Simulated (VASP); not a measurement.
Write the native input for VASP 6.6.1 that does the following.

```yaml
Task: single point
Functional: PBEsol
Potentials_or_basis: VASP PAW PBE potentials, release 64 (Ba_sv, Te)
Cutoff: 520 eV
k_mesh: 6 × 6 × 6
Occupations: gaussian, width 0.05 eV
Spin: no spin polarisation
Dipole_correction: no
Further_INCAR_settings: ALGO = Normal; EDIFF = 1e-07; NBANDS = 15
```

The structure of BaTe lies in POSCAR:

```
BaTe
1.0
    4.2624660000      0.0000000000      0.0000000000
    0.0000000000      4.2624660000      0.0000000000
    0.0000000000      0.0000000000      4.2624660000
Ba Te
1 1
Direct
    0.0000000000      0.0000000000      0.0000000000
    0.5135449824      0.5135449824      0.5135449824
```

This cell differs from its parent crystal: all Te atoms moved -0.100 Å, as atom 2 towards its neighbour atom 1 (Ba) at 3.691 Å.

One way to write it, as run:

INCAR

```
SYSTEM = BaTe
ALGO     = Normal         ! electronic algorithm
EDIFF    = 1E-7           ! SCF threshold, eV
ENCUT    = 520            ! plane-wave cutoff, eV
GGA      = PS             ! functional
ISIF     = 2              ! what is computed and relaxed
ISMEAR   = 0              ! smearing method
LASPH    = .True.         ! aspherical terms in the spheres
LCHARG   = .False.        ! write CHGCAR
LREAL    = .False.        ! projectors in reciprocal space
LWAVE    = .False.        ! write WAVECAR
NBANDS   = 15             ! bands
NELM     = 100            ! most SCF steps
PREC     = Accurate       ! precision mode
SIGMA    = 0.05           ! smearing width, eV
```

KPOINTS

```
k-points
0
Gamma
  6 6 6
  0 0 0
```

Potentials or basis: VASP PAW PBE potentials, release 64 (Ba_sv, Te).

The run is started by

```bash
$ cat potpaw_PBE.64/Ba_sv/POTCAR potpaw_PBE.64/Te/POTCAR > POTCAR
$ mpirun -np 1 vasp_std > vasp.out
```

It gave:

```yaml
Pressure: -1.7 GPa
Largest_force: 0.078 eV/Å
Band_gap_on_the_k_mesh: 0.76 eV (least direct gap 0.91 eV)
```

Caveat: the cell differs from its parent crystal (all Te atoms moved -0.100 Å, as atom 2 towards its neighbour atom 1 (Ba) at 3.691 Å); semilocal functionals underestimate gaps, and a narrow one can read as zero; the PAW data sets were made with another functional, which shifts forces and pressure a little; spin-orbit coupling is left out, which moves the levels of the heavy elements.

It took 40 s on 1 thread of Intel(R) Xeon(R) Platinum 8375C CPU @ 2.90GHz (Ice Lake), on a shared host, peak memory 0.19 GiB.
